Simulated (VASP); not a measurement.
# Hf (Imma) in VASP: a series of runs

Hf is run at these levels: PBE, RPBE; tasks: single point.

All numbers are computed with VASP 6.6.1; they aren't measurements. Logs are shortened: lines on timing, memory, paths and dates and some standing lists are left out, and cuts for length are marked.

## (1) The cell of the first run

The structure is orthorhombic, space group Imma (No. 74). The conventional cell has a = 4.625 Å, b = 4.625 Å, c = 6.540 Å, α = 90.00°, β = 90.00°, γ = 90.00°. Hf (site symmetry mm2) has 4 Hf at 2.81 to 2.85 Å within 3.7 Å.

## (2) Single point, PBE (atom 2 (Hf) moved by [0.0, 0.0, 0.03] A)

INCAR

```
SYSTEM = Hf
PREC     = Accurate       ! precision mode
ENCUT    = 520            ! plane-wave cutoff, eV
EDIFF    = 1E-6           ! SCF threshold, eV
ISMEAR   = -1             ! smearing method
SIGMA    = 0.03           ! smearing width, eV
LREAL    = .FALSE.        ! projectors in reciprocal space
LASPH    = .TRUE.         ! aspherical terms in the spheres
NELM     = 60             ! most SCF steps
ALGO     = Normal         ! electronic algorithm
ISIF     = 2              ! what is computed and relaxed
LWAVE    = .FALSE.        ! write WAVECAR
LCHARG   = .TRUE.         ! write CHGCAR
GGA      = PE             ! functional
LELF     = .TRUE.         ! ELF
LVHAR    = .TRUE.       
NBANDS   = 17             ! bands
```

KPOINTS

```
regular mesh
0
G
  10 10 10
  0 0 0
```

POSCAR

```
Hf
1.0
    0.0000000000      3.2700369591      3.2700369591
    3.2700369591      0.0000000000      3.2700369591
    3.2700369591      3.2700369591      0.0000000000
Hf
2
Direct
    0.0000000000      0.0000000000      0.0000000000
    0.2545871041      0.2545871041      0.2454128959
```

Potentials or basis: VASP PAW PBE potentials, release 64 (Hf_pv).

Launch:

```console
cat potpaw_PBE.64/Hf_pv/POTCAR > POTCAR
mpirun -np 1 vasp_std > vasp.out
```

OUTCAR:

```text
SYSTEM = Hf
   PREC = Accurate
   ENCUT = 520
   EDIFF = 1E-6
   ISMEAR = -1
   LREAL = .FALSE.
   LASPH = .TRUE.
   NELM = 60
   ISIF = 2
   GGA = PE

 ion  position               nearest neighbor table
   1  0.000  0.000  0.000-   2 2.81   2 2.81   2 2.85   2 2.85
   2  0.255  0.255  0.245-   1 2.81   1 2.81   1 2.85   1 2.85

  LATTYP: Found a face centered cubic cell.
 ALAT       =     6.5400739182

  Lattice vectors:

 A1 = (   0.0000000000,   3.2700369591,   3.2700369591)
 A2 = (   3.2700369591,   0.0000000000,   3.2700369591)
 A3 = (   3.2700369591,   3.2700369591,   0.0000000000)

Analysis of symmetry for initial positions (statically):
=====================================================================
 Subroutine PRICEL returns:
 Original cell was already a primitive cell.

 Routine SETGRP: Setting up the symmetry group for a
 face centered cubic supercell.

 Subroutine GETGRP returns: Found  8 space group operations
 (whereof  4 operations were pure point group operations)
 out of a pool of 48 trial point group operations.

The static configuration has the point symmetry C_2v.
 The point group associated with its full space group is D_2h.

Analysis of symmetry for dynamics (positions and initial velocities):
=====================================================================
 Subroutine PRICEL returns:
 Original cell was already a primitive cell.

 Routine SETGRP: Setting up the symmetry group for a
 face centered cubic supercell.

 Subroutine GETGRP returns: Found  8 space group operations
 (whereof  4 operations were pure point group operations)
 out of a pool of 48 trial point group operations.

The dynamic configuration has the point symmetry C_2v.
 The point group associated with its full space group is D_2h.

 Subroutine INISYM returns: Found  8 space group operations
 (whereof  4 operations are pure point group operations),
 and found     1 'primitive' translations

----------------------------------------------------------------------------------------

                                     Primitive cell

  volume of cell :      69.9339

  direct lattice vectors                    reciprocal lattice vectors
     0.000000000  3.270036959  3.270036959    -0.152903471  0.152903471  0.152903471
     3.270036959  0.000000000  3.270036959     0.152903471 -0.152903471  0.152903471
     3.270036959  3.270036959  0.000000000     0.152903471  0.152903471 -0.152903471
[... 76 lines left out ...]
   ISTART =      0    job   : 0-new  1-cont  2-samecut
   ICHARG =      2    charge: 1-file 2-atom 10-const
   ISPIN  =      1    spin polarized calculation?
   LNONCOLLINEAR =      F non collinear calculations
   LSORBIT =      F    spin-orbit coupling
   LASPH  =      T    aspherical Exc in radial PAW
   ENCUT  =  520.0 eV  38.22 Ry    6.18 a.u.   8.60  8.60  8.60*2*pi/ulx,y,z
   NELM   =     60;   NELMIN=  2; NELMDL= -5     # of ELM steps
   EDIFF  = 0.1E-05   stopping-criterion for ELM
   LREAL  =      F    real-space projection
   EDIFFG = 0.1E-04   stopping-criterion for IOM
   NSW    =      0    number of steps for IOM
   IBRION =     -1    ionic relax: 0-MD 1-quasi-New 2-CG
   NFREE  =      0    steps in history (QN), initial steepest desc. (CG)
   ISIF   =      2    stress and relaxation
   ISYM   =      2    0-nonsym 1-usesym 2-fastsym
   POTIM  = 0.5000    time-step for ionic-motion
   TEBEG  =    0.0;   TEEND  =   0.0 temperature during run
   PSTRESS=    0.0 pullay stress
   NELECT =      20.0000    total number of electrons
   NUPDOWN=      -1.0000    fix difference up-down
   EMIN   =  10.00;   EMAX   =-10.00  energy-range for DOS
   EFERMI =   0.00;   METHOD = LEGACY
   ISMEAR =    -1;   SIGMA  =   0.03  broadening in eV -4-tet -1-fermi 0-gaus
   EFERMI_NEDOS =   21; number of points for ismear=-14 and -15
   IALGO  =     38    algorithm
   IMIX   =      4    mixing-type and parameters
     AMIX     =   0.40;   BMIX     =  1.00
     AMIX_MAG =   1.60;   BMIX_MAG =  1.00
  volume/ion in A,a.u.               =      34.97       235.97
  Fermi-wavevector in a.u.,A,eV,Ry     =   1.078588  2.038235 15.828360  1.163352
  Thomas-Fermi vector in A             =   2.214530
   LORBIT       =      0    0 simple, 1 ext, 2 COOP (PROOUT), +10 PAW based schemes
   GGA     = PE    functional components
   LHFCALC =     F    Hartree Fock is set to
   AEXX    =    0.0000 exact exchange contribution
   IVDW    =     0    specifies the selected vdW correction
   LEPSILON=     F    determine dielectric tensor
   LRPA    =     F    only Hartree local field effects (RPA)
 non-spin polarized calculation
  energy-cutoff  :      520.00
  volume of cell :       69.93
 maximum number of plane-waves:      1901
 NGX is ok and might be reduce to    36
   NGX = 17   NGY = 17   NGZ = 17

 number of electron      20.0000000 magnetization

 Free energy of the ion-electron system (eV)
  ---------------------------------------------------
  ext. energy  EPLUGINS =         0.00000000
  ---------------------------------------------------
  free energy    TOTEN  =       -14.48152757 eV

  energy without entropy =      -14.46815163  energy(sigma->0) =      -14.47483960

 E-fermi :   1.5422     XC(G=0):  -9.0790

 val. band max:        1.5358614908   @ k =  -0.2000   0.3000   0.1000
 cond. band min:       1.5470611691   @ k =   0.4000   0.1000   0.0000
 fundamental gap:      0.0111996783
 Fermi energy:         1.5422083724

 k-point     1 :       0.0000    0.0000    0.0000
  band No.  band energies     occupation
      1     -29.4717      2.00000
      2     -29.4470      2.00000
      3     -29.4230      2.00000
      4     -28.8952      2.00000
      5     -28.8661      2.00000
      6     -28.8342      2.00000
[... 457 lines left out ...]
      4     -28.9306      2.00000
      5     -28.8080      2.00000
      6     -28.7728      2.00000
[... 9 lines left out ...]
     16       6.0265      0.00000
     17       6.9165      0.00000

 [... further k-points ...]
[... 5 lines left out ...]
  --------------------------------------------------------------------------------------
  -------------------------------------------------------------------------------------
  Total       -0.0957212     -0.0957212     -0.1102495     -0.3197343      0.0000000      0.0000000
  in kB       -2.1929605     -2.1929605     -2.5258006     -7.3250716      0.0000000      0.0000000
  external PRESSURE =      -2.3039072 kB  Pullay stress =       0.0000000 kB

 VOLUME and BASIS-vectors are now :
 -----------------------------------------------------------------------------
  energy-cutoff  :      520.00
  volume of cell :       69.93
      direct lattice vectors                 reciprocal lattice vectors
     0.000000000  3.270036959  3.270036959    -0.152903471  0.152903471  0.152903471
     3.270036959  0.000000000  3.270036959     0.152903471 -0.152903471  0.152903471
     3.270036959  3.270036959  0.000000000     0.152903471  0.152903471 -0.152903471

 POSITION                                       TOTAL-FORCE (eV/Angst)
 -----------------------------------------------------------------------------------
      0.00000      0.00000      0.00000         0.000000      0.000000      0.072610
      1.63502      1.63502      1.66502         0.000000      0.000000     -0.072610
 -----------------------------------------------------------------------------------
    total drift:                                0.000000      0.000000     -0.000002

  FREE ENERGIE OF THE ION-ELECTRON SYSTEM (eV)
  ---------------------------------------------------
  free  energy   TOTEN  =       -14.4815275652 eV

  energy  without entropy=      -14.4681516328  energy(sigma->0) =      -14.47483960
```

OSZICAR:

```text
N       E                     dE             d eps       ncg     rms          rms(c)
DAV:   1     0.553694978214E+02    0.55369E+02   -0.10772E+04  5974   0.103E+03
DAV:   2    -0.127221482319E+02   -0.68092E+02   -0.66674E+02  7667   0.238E+02
DAV:   3    -0.149011121243E+02   -0.21790E+01   -0.21409E+01  7999   0.281E+01
DAV:   4    -0.149331067745E+02   -0.31995E-01   -0.31934E-01  7319   0.410E+00
DAV:   5    -0.149338642216E+02   -0.75745E-03   -0.75724E-03  8732   0.505E-01    0.300E+01
DAV:   6    -0.145431706148E+02    0.39069E+00   -0.74056E-01  6425   0.387E+00    0.173E+01
DAV:   7    -0.144938365813E+02    0.49334E-01   -0.52163E-01  7213   0.341E+00    0.182E+00
DAV:   8    -0.144818143539E+02    0.12022E-01   -0.89502E-02  6538   0.130E+00    0.154E-01
DAV:   9    -0.144814948521E+02    0.31950E-03   -0.26339E-03  7739   0.269E-01    0.115E-01
DAV:  10    -0.144815230515E+02   -0.28199E-04   -0.79547E-05  8031   0.467E-02    0.637E-02
DAV:  11    -0.144815277712E+02   -0.47197E-05   -0.19934E-05  7322   0.220E-02    0.509E-03
DAV:  12    -0.144815275652E+02    0.20601E-06   -0.60651E-07  5165   0.500E-03
   1 F= -.14481528E+02 E0= -.14474840E+02  d E =-.133759E-01
```

stdout:

```text
POSCAR found type information on POSCAR Hf
 POSCAR found :  1 types and       2 ions
 scaLAPACK will be used
 LDA part: xc-table for (Slater+PW92), standard interpolation
 POSCAR, INCAR and KPOINTS ok, starting setup
 FFT: planning ... GRIDC
 FFT: planning ... GRID_SOFT
 FFT: planning ... GRID
 WAVECAR not read
 entering main loop
```

Wall time 2.7 min (1 thread of Intel Xeon 6975P-C, shared host); peak memory 0.32 GiB.

What came out:

```yaml
Free_energy: -14.4815 eV
Pressure: -0.2 GPa
Largest_force: 0.073 eV/Å
Band_gap_on_the_k_mesh: zero (band 10 reaches 1.89 eV, above the bottom of band 11 at 1.20 eV)
```

Forces in eV/Å, atoms in the order of the input:
```
Hf   0.000  0.000  0.073
Hf   0.000  0.000 -0.073
```

Stress tensor (GPa, compression positive):
```
-0.22 -0.73  0.00
-0.73 -0.22  0.00
 0.00  0.00 -0.25
```

Caveat: the cell differs from its parent crystal (atom 2 (Hf) moved by [0.0, 0.0, 0.03] A); spin-orbit coupling is left out, which moves the levels of the heavy elements.

## (3) Single point, RPBE

INCAR

```
  ALGO = Normal
  EDIFF = 1E-6
  ENCUT = 520
  GGA = RP
  ISIF = 2
  ISMEAR = -1
  ISYM = 0
  LASPH = True
  LCHARG = True
  LELF = True
  LREAL = False
  LVHAR = True
  LWAVE = False
  NBANDS = 17
  NELM = 80
  PREC = Accurate
  SIGMA = 0.03
```

KPOINTS

```
Automatic mesh
0
Gamma
  10 10 10
  0.5 0.5 0.5
```

POSCAR is that of step 2.

Potentials or basis: VASP PAW PBE potentials, release 64 (Hf_pv).

Launch:

```console
cat potpaw_PBE.64/Hf_pv/POTCAR > POTCAR
mpirun -np 1 vasp_std > vasp.out
```

OUTCAR:

```text
EDIFF = 1E-6
   ENCUT = 520
   GGA = RP
   ISIF = 2
   ISMEAR = -1
   ISYM = 0
   LASPH = True
   LREAL = False
   NELM = 80
   PREC = Accurate

 ion  position               nearest neighbor table
   1  0.000  0.000  0.000-   2 2.81   2 2.81   2 2.85   2 2.85
   2  0.255  0.255  0.245-   1 2.81   1 2.81   1 2.85   1 2.85

IMPORTANT INFORMATION: All symmetrisations will be switched off!
NOSYMM: (Re-)initialisation of all symmetry stuff for point group C_1.

----------------------------------------------------------------------------------------
[... 614 lines left out ...]
      6     -28.7546      2.00000
[... 9 lines left out ...]
     16       6.9233      0.00000
     17       7.2584      0.00000

 [... further k-points ...]
[... 5 lines left out ...]
  --------------------------------------------------------------------------------------
  -------------------------------------------------------------------------------------
  Total        0.5556740      0.5556783      0.5461661     -0.3409891      0.0000034      0.0000042
  in kB       12.7304178     12.7305166     12.5125947     -7.8120156      0.0000782      0.0000960
  external PRESSURE =      12.6578430 kB  Pullay stress =       0.0000000 kB

 VOLUME and BASIS-vectors are now :
 -----------------------------------------------------------------------------
  energy-cutoff  :      520.00
  volume of cell :       69.93
      direct lattice vectors                 reciprocal lattice vectors
     0.000000000  3.270036959  3.270036959    -0.152903471  0.152903471  0.152903471
     3.270036959  0.000000000  3.270036959     0.152903471 -0.152903471  0.152903471
     3.270036959  3.270036959  0.000000000     0.152903471  0.152903471 -0.152903471

 POSITION                                       TOTAL-FORCE (eV/Angst)
 -----------------------------------------------------------------------------------
      0.00000      0.00000      0.00000        -0.000000      0.000000      0.047571
      1.63502      1.63502      1.66502         0.000000     -0.000000     -0.047571
 -----------------------------------------------------------------------------------
    total drift:                                0.000001      0.000001     -0.000162

  FREE ENERGIE OF THE ION-ELECTRON SYSTEM (eV)
  ---------------------------------------------------
  free  energy   TOTEN  =       -13.6878216370 eV

  energy  without entropy=      -13.6721147818  energy(sigma->0) =      -13.67996821
```

stdout:

```text
POSCAR found type information on POSCAR Hf
 POSCAR found :  1 types and       2 ions
 scaLAPACK will be used
 -----------------------------------------------------------------------------
|                                                                             |
|                                                                             |
|     You enforced a specific xc type in the INCAR file but a different       |
|     I HOPE YOU KNOW WHAT YOU ARE DOING!                                     |
|                                                                             |
 -----------------------------------------------------------------------------

 LDA part: xc-table for (Slater+PW92), standard interpolation
 POSCAR, INCAR and KPOINTS ok, starting setup
 FFT: planning ... GRIDC
 FFT: planning ... GRID_SOFT
 FFT: planning ... GRID
 WAVECAR not read
 entering main loop
```

Wall time 34 min (1 thread of Intel Xeon 6975P-C, shared host); peak memory 1.8 GiB.

Results:

| Property | Result |
| --- | --- |
| Free energy | -13.6878 eV |
| Pressure | 1.3 GPa |
| Largest force | 0.048 eV/Å |
| Band gap on the k mesh | zero (band 10 reaches 1.99 eV, above the bottom of band 11 at 1.38 eV) |

Forces in eV/Å, atoms in the order of the input:
```
Hf   0.000  0.000  0.048
Hf   0.000  0.000 -0.048
```

Stress tensor (GPa, compression positive):
```
 1.27 -0.78  0.00
-0.78  1.27  0.00
 0.00  0.00  1.25
```

Levels at points of the mesh, in eV from the Fermi level:
```csv
k point,band 7,band 8,band 9,band 10,band 11,band 12,band 13,band 14
"(0.05, 0.05, 0.05)",-5.06,-0.32,-0.32,0.10,0.19,0.24,2.01,2.02
```

Caveat: the PAW data sets were made with another functional, which shifts forces and pressure a little; spin-orbit coupling is left out, which moves the levels of the heavy elements.
